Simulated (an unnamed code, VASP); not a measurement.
## Two plane-wave programs on Hf3GeRu

INCAR

```
SYSTEM = Hf3GeRu
PREC     = Accurate       ! precision mode
ENCUT    = 600            ! plane-wave cutoff, eV
EDIFF    = 1E-7           ! SCF threshold, eV
ISMEAR   = 0              ! smearing method
SIGMA    = 0.1            ! smearing width, eV
LREAL    = .FALSE.        ! projectors in reciprocal space
LASPH    = .TRUE.         ! aspherical terms in the spheres
NELM     = 100            ! most SCF steps
ALGO     = Fast           ! electronic algorithm
ISIF     = 3              ! what is computed and relaxed
LWAVE    = .FALSE.        ! write WAVECAR
LCHARG   = .FALSE.        ! write CHGCAR
GGA      = PE             ! functional
IBRION   = 2              ! ionic algorithm
NSW      = 90             ! ionic steps
EDIFFG   = -0.04          ! ionic threshold
```

File KPOINTS:

```
Automatic mesh
0
G
  4 4 4
  0 0 0
```

The input POSCAR:

```
Hf3GeRu
1.0
    4.2008020600      0.0000000000      0.0000000000
    0.0000000000      4.2008020600      0.0000000000
    0.0000000000      0.0000000000      4.2008020600
Hf Ge Ru
3 1 1
Direct
    0.5000000000      0.0000000000      0.0000000000
    0.0000000000      0.5000000000      0.0000000000
    0.0000000000      0.0000000000      0.5000000000
    0.0000000000      0.0000000000      0.0000000000
    0.5000000000      0.5000000000      0.5000000000
```

Input for the unnamed code:

```yaml
crystal:
  lattice:
    - [4.20080206, 0.0, 0.0]
    - [0.0, 4.20080206, 0.0]
    - [0.0, 0.0, 4.20080206]
  atoms:
    - { symbol: Hf, position: [0.5, 0.0, 0.0] }
    - { symbol: Hf, position: [0.0, 0.5, 0.0] }
    - { symbol: Hf, position: [0.0, 0.0, 0.5] }
    - { symbol: Ge, position: [0.0, 0.0, 0.0] }
    - { symbol: Ru, position: [0.5, 0.5, 0.5] }
basis:
  ecutwfc: 420
kpoints:
  mp_grid: { grid: [4, 4, 4] }
hamiltonian:
  xc: pbe
scf:
  occupations: { method: gaussian, width: 0.1 }
  lower_state_search: "off"
output:
  forces: true
  stress: true
  eigenvalues: true
relax:
  adjacent_minimum: "off"
  f_tol: 0.04
  max_steps: 70
  cell: { stress_tol: 0.4 }
```

Change from the starting cell: species swapped into the KTaO3 type (Pm-3m, No. 221).

Alike in both runs: task relaxation of cell and atoms; functional PBE; k mesh 4 × 4 × 4; occupations gaussian, width 0.1 eV; no spin polarisation.

```csv
,VASP,unnamed code
version,VASP 6.6.1,unnamed code
potentials or method,"VASP PAW PBE potentials, release 64 (Hf_pv, Ge_d, Ru_pv), cutoff 600 eV","scalar-relativistic, plane waves, PAW"
valence electrons in the cell,58,108
```

|  | VASP | unnamed code | unnamed code less VASP |
| --- | --- | --- | --- |
| gap on the k mesh at the Fermi level, each at its own relaxed structure (eV) | none | none | - |
| relaxed volume (Å³/atom) | 22.92 | 23.04 | +0.116 |
| relaxed length of the cell vector where the two differ most in proportion (Å) | 4.858 | 4.866 | +0.0082 |

A gap of «none» marks a metal or a gap that the smearing closes. VASP's potentials hold 58 valence electrons a cell and the unnamed code's 108, so a difference there can come from the potentials and not from the codes.

The k mesh is coarse, so the values compare programs but aren't converged. Spin-orbit coupling is off throughout. Noted on VASP's run: the volume moved by over 15 %.

Cost of the runs:

- unnamed code: 58 s of wall time on 1 thread of an Intel Xeon at 2.7 GHz, started by `dft run input.yaml --threads 1 --pin off --max-ram 2560MiB --backend cpu --events-out ev --progress --plain --runs-dir out`.

Each time is that of a single run on a shared host, so it is rough. The unnamed code's time covers its whole relaxation, of 10 steps. The unnamed code was a development build.
